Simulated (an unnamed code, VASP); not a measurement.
TiSn2Te3 in VASP and in the unnamed code

File INCAR:

```
SYSTEM = TiSn2Te3
PREC = Accurate ; ENCUT = 520
EDIFF = 1E-6 ; ISMEAR = 0
SIGMA = 0.1 ; LREAL = .False.
LASPH = .True. ; NELM = 60
ALGO = Normal ; ISIF = 2
LWAVE = .False. ; LCHARG = .False.
GGA = PE ; NBANDS = 38
```

KPOINTS

```
Automatic mesh
0
Gamma
  3 3 4
  0 0 0
```

POSCAR

```
TiSn2Te3
1.0
    5.8973433200      0.0000000000      0.0000000000
   -2.9486716600      5.1072491300      0.0000000000
    0.0000000000      0.0000000000      6.5201483900
Ti Sn Te
1 2 3
Direct
    0.3333333300      0.6666666700      0.0000000000
    0.0000000000      0.0000000000      0.5000000000
    0.3333333300      0.6666666700      0.5000000000
    0.6666666700      0.3333333300      0.5000000000
    0.0000000000      0.0000000000      0.0000000000
    0.6666666700      0.3333333300      0.0000000000
```

Input for the unnamed code:

```yaml
crystal:
  lattice:
    - [5.89734332, 0.0, 0.0]
    - [-2.94867166, 5.10724913, 0.0]
    - [0.0, 0.0, 6.52014839]
  atoms:
    - { symbol: Ti, position: [0.33333333, 0.66666667, 0.0] }
    - { symbol: Sn, position: [0.0, 0.0, 0.5] }
    - { symbol: Sn, position: [0.33333333, 0.66666667, 0.5] }
    - { symbol: Te, position: [0.66666667, 0.33333333, 0.5] }
    - { symbol: Te, position: [0.0, 0.0, 0.0] }
    - { symbol: Te, position: [0.66666667, 0.33333333, 0.0] }
basis:
  ecutwfc: 420
kpoints:
  mp_grid: { grid: [3, 3, 4] }
hamiltonian:
  xc: pbe
scf:
  occupations: { method: gaussian, width: 0.1 }
  lower_state_search: "off"
output:
  forces: true
  stress: true
  eigenvalues: true
```

Alike in both runs: task single point; functional PBE; k mesh 3 × 3 × 4; occupations gaussian, width 0.1 eV; no spin polarisation.

|  | VASP | unnamed code |
| --- | --- | --- |
| version | VASP 6.6.1 | unnamed code |
| potentials or method | VASP PAW PBE potentials, release 64 (Ti_sv, Sn_d, Te) | scalar-relativistic, plane waves, PAW |
| plane-wave cutoff (eV) | 520 | 420 |
| valence electrons in the cell | 58 | 88 |

|  | VASP | unnamed code | unnamed code less VASP |
| --- | --- | --- | --- |
| gap on the k mesh at the Fermi level (eV) | none | none | - |
| pressure (GPa) | -6.7 | -6.7 | +0.02 |
| traceless stress, the component that is largest in VASP (GPa) | -0.54 | -0.54 | -0.003 |

A gap of «none» marks a metal or a gap that the smearing closes. With one functional, cell and mesh, what is left measures potentials, basis and numerics. VASP's potentials hold 58 valence electrons a cell and the unnamed code's 88, so a difference there can come from the potentials and not from the codes.

The k mesh is coarse, so the values compare programs but aren't converged. Spin-orbit coupling is off throughout.

Run times:

- unnamed code: 3.4 s of wall time on 1 thread of an AMD EPYC 9R45 (Zen 5), started by `dft run input.yaml --threads 1 --pin off --max-ram 2560MiB --backend cpu --events-out ev --progress --plain --runs-dir out`.

Each run was timed once on a host shared with other jobs, which can slow it. A time includes anything else that the run computed. The unnamed code was a development build.
